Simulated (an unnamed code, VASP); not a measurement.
Two plane-wave programs on Y4Sn3N4

```
CELL_PARAMETERS angstrom
4.70156 0.00000 0.00000
0.00000 4.70156 0.00000
0.00000 0.00000 4.70156
ATOMIC_POSITIONS crystal
Y 0.29170 0.29170 0.29170
Y 0.29170 0.70830 0.70830
Y 0.70830 0.29170 0.70830
Y 0.70830 0.70830 0.29170
Sn 0.00000 0.00000 0.50000
Sn 0.50000 0.00000 0.00000
Sn 0.00000 0.50000 0.00000
N 0.24569 0.24569 0.75431
N 0.75431 0.75431 0.75431
N 0.24569 0.75431 0.24569
N 0.75431 0.24569 0.24569
```

Alike in both runs: task relaxation of cell and atoms; functional PBE; k mesh 4 × 4 × 4; occupations gaussian, width 0.1 eV; no spin polarisation.

|  | VASP | unnamed code |
| --- | --- | --- |
| version | VASP 6.6.1 | unnamed code |
| potentials or method | VASP PAW PBE potentials, release 64 (Y_sv, Sn_d, N), cutoff 600 eV | scalar-relativistic, plane waves, PAW |
| valence electrons in the cell | 106 | 106 |

|  | VASP | unnamed code | unnamed code less VASP |
| --- | --- | --- | --- |
| gap on the k mesh at the Fermi level, each at its own relaxed structure (eV) | none | none | - |
| relaxed volume (Å³/atom) | 22.98 | 25.84 | +2.856 |
| relaxed length of the cell vector where the two differ most in proportion (Å) | 6.323 | 6.575 | +0.2518 |

A gap of «none» marks a metal or a gap that the smearing closes. One of these differences is far larger than is usual between the two programs; its cause wasn't traced.

Noted on VASP's run: the volume moved by over 15 %.

Cost of the runs:

|  | VASP | unnamed code |
| --- | --- | --- |
| wall time | not given | 60 s |
| run on | 1 core | 1 thread |
| processor | Intel Xeon 6975P-C (Granite Rapids) | AMD EPYC 9R45 (Zen 5) |
| launch command | `mpirun -np 1 vasp_std > vasp.out` | `dft run input.yaml --threads 1 --pin off --max-ram 2560MiB --backend cpu --events-out ev --progress --plain --runs-dir out` |

Each run was timed once on a shared host, so it is rough. The unnamed code's time covers its whole relaxation, of 22 steps. The unnamed code was a development build.
